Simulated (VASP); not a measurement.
# CoSi (NiAs type) (P6_3/mmc) in VASP: further runs

CoSi (NiAs type) is run at these levels: PBE; tasks: single point, relaxation of shape and atoms at fixed volume.

All numbers are computed with VASP 6.6.1; they aren't measurements. Logs are shortened: lines on timing, memory, paths and dates and some standing lists are left out, and cuts for length are marked.

### 1 The cell of the first run

The structure is hexagonal, space group P6_3/mmc (No. 194). Conventional cell: a = 3.299 Å, b = 3.299 Å, c = 4.959 Å, α = 90.00°, β = 90.00°, γ = 120.00°. Co (site symmetry -3m) has 6 Si at 2.27 Å and 2 Co at 2.48 Å within 3.0 Å. Si (site symmetry -6m2) has 6 Co at 2.27 Å within 3.0 Å.

### 2 Single point, PBE (11.68 Å³/atom)

The input, INCAR:

```
SYSTEM = CoSi
  PREC = Accurate
  ENCUT = 520
  EDIFF = 1E-6
  ISMEAR = -1
  SIGMA = 0.08
  LREAL = .False.
  LASPH = .True.
  NELM = 80
  ALGO = Normal
  ISIF = 2
  LWAVE = .False.
  LCHARG = .False.
  GGA = PE
  NBANDS = 21
```

The input, KPOINTS:

```
Automatic mesh
0
Gamma
  12 12 7
  0 0 0
```

The input, POSCAR:

```
CoSi
1.0
    3.2986983995      0.0000000000      0.0000000000
   -1.6493491998      2.8567566134      0.0000000000
    0.0000000000      0.0000000000      4.9590924182
Co Si
2 2
Direct
    0.0000000000      0.0000000000      0.0000000000
    0.0000000000      0.0000000000      0.5000000000
    0.3333333333      0.6666666667      0.2500000000
    0.6666666667      0.3333333333      0.7500000000
```

Potentials or basis: VASP PAW PBE potentials, release 64 (Co, Si).

Command:

```sh
$ cat potpaw_PBE.64/Co/POTCAR potpaw_PBE.64/Si/POTCAR > POTCAR
$ mpirun -np 1 vasp_std > vasp.out
```

OUTCAR:

```text
SYSTEM = CoSi
   PREC = Accurate
   ENCUT = 520
   EDIFF = 1E-6
   ISMEAR = -1
   LREAL = .False.
   LASPH = .True.
   NELM = 80
   ISIF = 2
   GGA = PE

 ion  position               nearest neighbor table
   1  0.000  0.000  0.000-   3 2.27   4 2.27   4 2.27   3 2.27   4 2.27   3 2.27   2 2.48   2 2.48

   2  0.000  0.000  0.500-   3 2.27   4 2.27   4 2.27   3 2.27   4 2.27   3 2.27   1 2.48   1 2.48

   3  0.333  0.667  0.250-   1 2.27   2 2.27   1 2.27   2 2.27   1 2.27   2 2.27   4 3.13   4 3.13
                             4 3.13   4 3.13   4 3.13   4 3.13
   4  0.667  0.333  0.750-   1 2.27   2 2.27   1 2.27   2 2.27   1 2.27   2 2.27   3 3.13   3 3.13
                             3 3.13   3 3.13   3 3.13   3 3.13

  LATTYP: Found a hexagonal cell.
 ALAT       =     3.2986983995
 C/A-ratio  =     1.5033482355

  Lattice vectors:

 A1 = (   3.2986983995,   0.0000000000,   0.0000000000)
 A2 = (  -1.6493491998,   2.8567566134,   0.0000000000)
 A3 = (   0.0000000000,   0.0000000000,   4.9590924182)

Analysis of symmetry for initial positions (statically):
=====================================================================
 Subroutine PRICEL returns:
 Original cell was already a primitive cell.

 Routine SETGRP: Setting up the symmetry group for a
 hexagonal supercell.

 Subroutine GETGRP returns: Found 24 space group operations
 (whereof 12 operations were pure point group operations)
 out of a pool of 24 trial point group operations.

The static configuration has the point symmetry D_3d.
 The point group associated with its full space group is D_6h.

Analysis of symmetry for dynamics (positions and initial velocities):
=====================================================================
 Subroutine PRICEL returns:
 Original cell was already a primitive cell.

 Routine SETGRP: Setting up the symmetry group for a
 hexagonal supercell.

 Subroutine GETGRP returns: Found 24 space group operations
 (whereof 12 operations were pure point group operations)
 out of a pool of 24 trial point group operations.

The dynamic configuration has the point symmetry D_3d.
 The point group associated with its full space group is D_6h.

 Subroutine INISYM returns: Found 24 space group operations
 (whereof 12 operations are pure point group operations),
 and found     1 'primitive' translations

----------------------------------------------------------------------------------------

                                     Primitive cell

  volume of cell :      46.7324

  direct lattice vectors                    reciprocal lattice vectors
     3.298698400  0.000000000  0.000000000     0.303149873  0.175023661  0.000000000
    -1.649349200  2.856756613  0.000000000     0.000000000  0.350047321  0.000000000
     0.000000000  0.000000000  4.959092418     0.000000000  0.000000000  0.201649801

  length of vectors
     3.298698400  3.298698400  4.959092418     0.350047321  0.350047321  0.201649801

  position of ions in fractional coordinates (direct lattice)
     0.000000000  0.000000000  0.000000000
     0.000000000  0.000000000  0.500000000
     0.333333333  0.666666667  0.250000000
     0.666666667  0.333333333  0.750000000

  ion indices of the primitive-cell ions
   primitive index   ion index
                 1           1
                 2           2
                 3           3
                 4           4

----------------------------------------------------------------------------------------

 KPOINTS: Automatic mesh

Automatic generation of k-mesh.
 Grid dimensions read from file:
 generate k-points for:   12   12    7

 Generating k-lattice:

  Cartesian coordinates                     Fractional coordinates (reciprocal lattice)
     0.025262489  0.014585305  0.000000000     0.083333333  0.000000000  0.000000000
     0.000000000  0.029170610  0.000000000     0.000000000  0.083333333  0.000000000
     0.000000000  0.000000000  0.028807114     0.000000000  0.000000000  0.142857143

  Length of vectors
     0.029170610  0.029170610  0.028807114

  Shift w.r.t. Gamma in fractional coordinates (k-lattice)
     0.000000000  0.000000000  0.000000000

 Subroutine IBZKPT returns following result:
 ===========================================

 Found     76 irreducible k-points:

 Following reciprocal coordinates:
            Coordinates               Weight
  0.000000  0.000000  0.000000      1.000000
  0.083333 -0.000000  0.000000      6.000000
  0.166667  0.000000  0.000000      6.000000
  0.250000  0.000000  0.000000      6.000000
  0.333333  0.000000  0.000000      6.000000
  0.416667  0.000000  0.000000      6.000000
[... 16 lines left out ...]
  0.250000  0.000000  0.142857     12.000000
  0.333333  0.000000  0.142857     12.000000
 [... further k-points ...]
   k-points           NKPTS =     76   k-points in BZ     NKDIM =     76   number of bands    NBANDS=     21
   number of dos      NEDOS =    301   number of ions     NIONS =      4
   total plane-waves  NPLWV =  31360
   dimension x,y,z NGX =    28 NGY =   28 NGZ =   40
   dimension x,y,z NGXF=    56 NGYF=   56 NGZF=   80
   ions per type =               2   2
   NGX,Y,Z   is equivalent  to a cutoff of  14.11, 14.11, 13.41 a.u.
   NGXF,Y,Z  is equivalent  to a cutoff of  28.22, 28.22, 26.82 a.u.
 SYSTEM =  CoSi
   PREC   = accura    normal or accurate (medium, high low for compatibility)
   ISTART =      0    job   : 0-new  1-cont  2-samecut
   ICHARG =      2    charge: 1-file 2-atom 10-const
   ISPIN  =      1    spin polarized calculation?
   LNONCOLLINEAR =      F non collinear calculations
   LSORBIT =      F    spin-orbit coupling
   LASPH  =      T    aspherical Exc in radial PAW
   ENCUT  =  520.0 eV  38.22 Ry    6.18 a.u.   6.13  6.13  9.22*2*pi/ulx,y,z
   NELM   =     80;   NELMIN=  2; NELMDL= -5     # of ELM steps
   EDIFF  = 0.1E-05   stopping-criterion for ELM
   LREAL  =      F    real-space projection
   EDIFFG = 0.1E-04   stopping-criterion for IOM
   NSW    =      0    number of steps for IOM
   IBRION =     -1    ionic relax: 0-MD 1-quasi-New 2-CG
   NFREE  =      0    steps in history (QN), initial steepest desc. (CG)
   ISIF   =      2    stress and relaxation
   ISYM   =      2    0-nonsym 1-usesym 2-fastsym
   POTIM  = 0.5000    time-step for ionic-motion
   TEBEG  =    0.0;   TEEND  =   0.0 temperature during run
   PSTRESS=    0.0 pullay stress
   NELECT =      26.0000    total number of electrons
   NUPDOWN=      -1.0000    fix difference up-down
   EMIN   =  10.00;   EMAX   =-10.00  energy-range for DOS
   EFERMI =   0.00;   METHOD = LEGACY
   ISMEAR =    -1;   SIGMA  =   0.08  broadening in eV -4-tet -1-fermi 0-gaus
   EFERMI_NEDOS =   21; number of points for ismear=-14 and -15
   IALGO  =     38    algorithm
   IMIX   =      4    mixing-type and parameters
     AMIX     =   0.40;   BMIX     =  1.00
     AMIX_MAG =   1.60;   BMIX_MAG =  1.00
  volume/ion in A,a.u.               =      11.68        78.84
  Fermi-wavevector in a.u.,A,eV,Ry     =   1.346459  2.544439 24.666722  1.812953
  Thomas-Fermi vector in A             =   2.474290
   LORBIT       =      0    0 simple, 1 ext, 2 COOP (PROOUT), +10 PAW based schemes
   GGA     = PE    functional components
   LHFCALC =     F    Hartree Fock is set to
   AEXX    =    0.0000 exact exchange contribution
   IVDW    =     0    specifies the selected vdW correction
   LEPSILON=     F    determine dielectric tensor
   LRPA    =     F    only Hartree local field effects (RPA)
 non-spin polarized calculation
  energy-cutoff  :      520.00
  volume of cell :       46.73
 maximum number of plane-waves:      1278
 NGX is ok and might be reduce to    28
   NGX = 13   NGY = 13   NGZ = 19

 number of electron      25.9999997 magnetization

 Free energy of the ion-electron system (eV)
  ---------------------------------------------------
  ext. energy  EPLUGINS =         0.00000000
  ---------------------------------------------------
  free energy    TOTEN  =       -26.31618328 eV

  energy without entropy =      -26.27515457  energy(sigma->0) =      -26.29566892

 E-fermi :  10.6521     XC(G=0): -12.4005

 val. band max:       10.6099770377   @ k =   0.3333   0.2500   0.2857
 cond. band min:      10.6837130073   @ k =   0.2500   0.2500   0.1429
 fundamental gap:      0.0737359696
 Fermi energy:        10.6520639710

 k-point     1 :       0.0000    0.0000    0.0000
  band No.  band energies     occupation
      1      -1.8219      2.00000
      2       3.4101      2.00000
      3       4.1294      2.00000
      4       7.1458      2.00000
      5       7.1458      2.00000
      6       7.3886      2.00000
[... 13 lines left out ...]
     20      19.2664      0.00000
     21      19.2664      0.00000

 k-point     2 :       0.0833   -0.0000    0.0000
  band No.  band energies     occupation
      1      -1.6953      2.00000
      2       3.4412      2.00000
      3       4.2570      2.00000
      4       7.1193      2.00000
      5       7.1661      2.00000
      6       7.3798      2.00000
[... 13 lines left out ...]
     20      19.4175      0.00000
     21      19.6784      0.00000

 k-point     3 :       0.1667    0.0000    0.0000
  band No.  band energies     occupation
      1      -1.3186      2.00000
      2       3.5224      2.00000
      3       4.6333      2.00000
      4       6.9767      2.00000
      5       7.2058      2.00000
      6       7.3382      2.00000
[... 13 lines left out ...]
     20      20.2214      0.00000
     21      20.6239      0.00000

 k-point     4 :       0.2500    0.0000    0.0000
  band No.  band energies     occupation
      1      -0.7023      2.00000
      2       3.6104      2.00000
      3       5.2328      2.00000
      4       6.5119      2.00000
      5       7.2168      2.00000
      6       7.2699      2.00000
[... 13 lines left out ...]
     20      19.4070      0.00000
     21      19.7922      0.00000

 k-point     5 :       0.3333    0.0000    0.0000
  band No.  band energies     occupation
      1       0.1327      2.00000
      2       3.5964      2.00000
      3       5.6925      2.00000
      4       5.9878      2.00000
      5       7.1825      2.00000
      6       7.2271      2.00000
[... 13 lines left out ...]
     20      18.4466      0.00000
     21      19.0468      0.00000

 k-point     6 :       0.4167    0.0000    0.0000
  band No.  band energies     occupation
      1       1.1467      2.00000
      2       3.1987      2.00000
      3       4.9684      2.00000
      4       6.6933      2.00000
      5       7.1371      2.00000
      6       7.2272      2.00000
[... 13 lines left out ...]
     20      18.0109      0.00000
     21      18.4780      0.00000

 k-point     7 :       0.5000    0.0000    0.0000
  band No.  band energies     occupation
      1       2.2016      2.00000
      2       2.3035      2.00000
      3       4.7530      2.00000
      4       6.9658      2.00000
      5       7.1176      2.00000
      6       7.2376      2.00000
[... 13 lines left out ...]
     20      18.0378      0.00000
     21      18.2811      0.00000
[... 291 lines left out ...]
      1      -1.6977      2.00000
      2       2.3591      2.00000
      3       5.2313      2.00000
      4       7.2125      2.00000
      5       7.2125      2.00000
      6       7.4410      2.00000
[... 13 lines left out ...]
     20      19.2008      0.00000
     21      19.2008      0.00000

 k-point    21 :       0.0833   -0.0000    0.1429
  band No.  band energies     occupation
      1      -1.5717      2.00000
      2       2.4444      2.00000
      3       5.2899      2.00000
      4       7.1906      2.00000
      5       7.2328      2.00000
      6       7.4363      2.00000
[... 13 lines left out ...]
     20      19.4301      0.00000
     21      19.5832      0.00000

 k-point    22 :       0.1667    0.0000    0.1429
  band No.  band energies     occupation
      1      -1.1970      2.00000
      2       2.6833      2.00000
      3       5.4520      2.00000
      4       7.0762      2.00000
      5       7.2724      2.00000
      6       7.4057      2.00000
[... 13 lines left out ...]
     20      19.7436      0.00000
     21      20.3544      0.00000

 k-point    23 :       0.2500    0.0000    0.1429
  band No.  band energies     occupation
      1      -0.5846      2.00000
      2       3.0152      2.00000
      3       5.6487      2.00000
      4       6.6888      2.00000
      5       7.2834      2.00000
      6       7.3637      2.00000
[... 13 lines left out ...]
     20      18.8564      0.00000
     21      20.1143      0.00000

 k-point    24 :       0.3333    0.0000    0.1429
  band No.  band energies     occupation
      1       0.2443      2.00000
      2       3.2959      2.00000
      3       5.4810      2.00000
      4       6.2949      2.00000
      5       7.2494      2.00000
      6       7.3709      2.00000
[... 13 lines left out ...]
     20      18.5225      0.00000
     21      19.7267      0.00000

 [... further k-points ...]

------------------------ aborting loop because EDIFF is reached ----------------------------------------

  FORCE on cell =-STRESS in cart. coord.  units (eV):
  Direction    XX          YY          ZZ          XY          YZ          ZX
  --------------------------------------------------------------------------------------
  -------------------------------------------------------------------------------------
  Total        3.5628799      3.5628799      3.6456901     -0.0000000      0.0000000      0.0000000
  in kB      122.1500672    122.1500672    124.9891390     -0.0000000      0.0000000      0.0000000
  external PRESSURE =     123.0964245 kB  Pullay stress =       0.0000000 kB

 VOLUME and BASIS-vectors are now :
 -----------------------------------------------------------------------------
  energy-cutoff  :      520.00
  volume of cell :       46.73
      direct lattice vectors                 reciprocal lattice vectors
     3.298698400  0.000000000  0.000000000     0.303149873  0.175023661  0.000000000
    -1.649349200  2.856756613  0.000000000     0.000000000  0.350047321  0.000000000
     0.000000000  0.000000000  4.959092418     0.000000000  0.000000000  0.201649801

 POSITION                                       TOTAL-FORCE (eV/Angst)
 -----------------------------------------------------------------------------------
      0.00000      0.00000      0.00000         0.000000      0.000000     -0.000000
      0.00000      0.00000      2.47955         0.000000      0.000000     -0.000000
     -0.00000      1.90450      1.23977         0.000000     -0.000000      0.000000
      1.64935      0.95225      3.71932        -0.000000      0.000000     -0.000000
 -----------------------------------------------------------------------------------
    total drift:                               -0.000000      0.000000     -0.000000

  FREE ENERGIE OF THE ION-ELECTRON SYSTEM (eV)
  ---------------------------------------------------
  free  energy   TOTEN  =       -26.3161832751 eV

  energy  without entropy=      -26.2751545662  energy(sigma->0) =      -26.29566892
```

It took 40 s on 1 thread of Intel Xeon 6975P-C (Granite Rapids), shared host; peak memory 0.21 GiB.

Results:

```yaml
Free_energy: -26.3162 eV
Pressure: 12.3 GPa
Band_gap_on_the_k_mesh: zero (bands 13 and 14 overlap by 2.89 eV)
```

Caveat: the cell stands under pressure; the run has no spin polarisation.

### 3 Single point, PBE

This run uses another cell than the first one, of 12.43 Å³/atom.

The input, INCAR:

```
  PREC = Accurate
  ENCUT = 520
  EDIFF = 1E-6
  ISMEAR = -1
  SIGMA = 0.08
  LREAL = F
  LASPH = T
  NELM = 100
  ALGO = Normal
  ISIF = 2
  LWAVE = F
  LCHARG = T
  GGA = PE
  LELF = T
  LVHAR = T
  NBANDS = 21
```

The input, KPOINTS:

```
Automatic mesh
0
Gamma
  12 12 7
```

The input, POSCAR:

```
CoSi
1.0
    3.3804733338      0.0000000000      0.0000000000
   -1.6902366669      2.9275757838      0.0000000000
    0.0000000000      0.0000000000      5.0234783971
Co Si
2 2
Direct
    0.0000000000      0.0000000000      0.0000000000
    0.0000000000      0.0000000000      0.5000000000
    0.3333333333      0.6666666667      0.2500000000
    0.6666666667      0.3333333333      0.7500000000
```

Potentials or basis: VASP PAW PBE potentials, release 64 (Co, Si).

Command:

```sh
$ cat potpaw_PBE.64/Co/POTCAR potpaw_PBE.64/Si/POTCAR > POTCAR
$ mpirun -np 1 vasp_std > vasp.out
```

It took 39 s on 1 thread of Intel Xeon 6975P-C (Granite Rapids), shared host; peak memory 0.22 GiB.

The run converged. Its results:

* Free energy: -26.4240 eV
* Pressure: -0.3 GPa
* Band gap on the k mesh: zero (bands 13 and 14 overlap by 2.71 eV)

Stress tensor (GPa, compression positive):
```
-0.38  0.00  0.00
 0.00 -0.38  0.00
 0.00  0.00 -0.10
```

Levels at points of the mesh, in eV from the Fermi level:
| k point | band 10 | band 11 | band 12 | band 13 | band 14 | band 15 | band 16 | band 17 |
| --- | --- | --- | --- | --- | --- | --- | --- | --- |
| (0.00, 0.00, 0.00) | -1.74 | -0.53 | -0.53 | 1.24 | 3.53 | 3.53 | 5.98 | 6.15 |
| (0.50, 0.00, 0.00) | -1.00 | -0.92 | -0.87 | -0.51 | -0.41 | -0.32 | 2.73 | 3.03 |

Caveat: the run has no spin polarisation.

(Continued in part 2 of 2.)

The gap in the log of VASP goes by the Fermi energy; the results here count the filled bands.